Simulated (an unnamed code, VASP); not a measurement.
# Sc: VASP beside the unnamed code

The input INCAR:

```
SYSTEM = Sc
ALGO     = Normal         ! electronic algorithm
EDIFF    = 1E-6           ! SCF threshold, eV
ENCUT    = 500            ! plane-wave cutoff, eV
GGA_COMPAT= .False.      
ISIF     = 2              ! what is computed and relaxed
ISMEAR   = 1              ! smearing method
LASPH    = .True.         ! aspherical terms in the spheres
LCHARG   = .True.         ! write CHGCAR
LELF     = .True.         ! ELF
LREAL    = .False.        ! projectors in reciprocal space
LVHAR    = .True.       
LWAVE    = .False.        ! write WAVECAR
NBANDS   = 18             ! bands
NELM     = 120            ! most SCF steps
PREC     = Accurate       ! precision mode
SIGMA    = 0.3            ! smearing width, eV
```

File KPOINTS:

```
k-points
0
Gamma
  11 11 6
  0 0 0
```

Contents of POSCAR:

```
Sc
1.0
    3.2269060027      0.0000000000      0.0000000000
   -1.6134530014      2.7945825740      0.0000000000
    0.0000000000      0.0000000000      5.0094253455
Sc
2
Direct
    0.3333333333      0.6666666667      0.2500000000
    0.6666666667      0.3333333333      0.7500000000
```

Input for the unnamed code:

```yaml
crystal:
  lattice:
    - [3.2269060027, 0.0, 0.0]
    - [-1.6134530014, 2.794582574, 0.0]
    - [0.0, 0.0, 5.0094253455]
  atoms:
    - { symbol: Sc, position: [0.3333333333, 0.6666666667, 0.25] }
    - { symbol: Sc, position: [0.6666666667, 0.3333333333, 0.75] }
hamiltonian:
  xc: lda
  pseudopotentials:
    kind: paw
    paw:
      Sc: "pseudopotentials/Sc.paw"
basis:
  ecutwfc: 420
  fft_grid_basis: typed
kpoints:
  mp_grid: { grid: [11, 11, 6], shift: [0, 0, 0] }
magnetization:
  spin_polarized: false
scf:
  occupations: { method: methfessel_paxton, width: 0.3 }
  lower_state_search: "off"
output:
  stress: true
```

Alike in both runs: task single point; functional LDA; k mesh 11 × 11 × 6; occupations methfessel-paxton of order 1, width 0.3 eV; no spin polarisation.

|  | VASP | unnamed code |
| --- | --- | --- |
| version | VASP 6.6.1 | unnamed code |
| potentials or method | VASP PAW LDA potentials, release 64 (Sc_sv), cutoff 500 eV | plane waves (420 eV) with PAW, scalar-relativistic |
| valence electrons in the cell | 22 | 22 |

```csv
,VASP,unnamed code,unnamed code less VASP
pressure (GPa),-0.1,-0.2,-0.08
"traceless stress, the component that is largest in VASP (GPa)",-0.26,-0.26,0.000
```

LDA's correlation is that of Perdew and Zunger in VASP and of Perdew and Wang (1992) in the unnamed code.

How long it took:

|  | VASP | unnamed code |
| --- | --- | --- |
| wall time | not given | 0.8 s |
| run on | 1 core | 2 threads |
| processor | Intel Xeon 6975P-C (Granite Rapids) | Arm Neoverse V2 |
| launch command | `mpirun -np 1 vasp_std > vasp.out` | `dft run input.yaml --threads 2 --pin off --max-ram 5120MiB --backend cpu --events-out ev --progress --plain --runs-dir out` |

Each run was timed once on a shared host, so it is rough. A time includes anything else that the run computed. The unnamed code was a development build. These times show the scale of the cost.
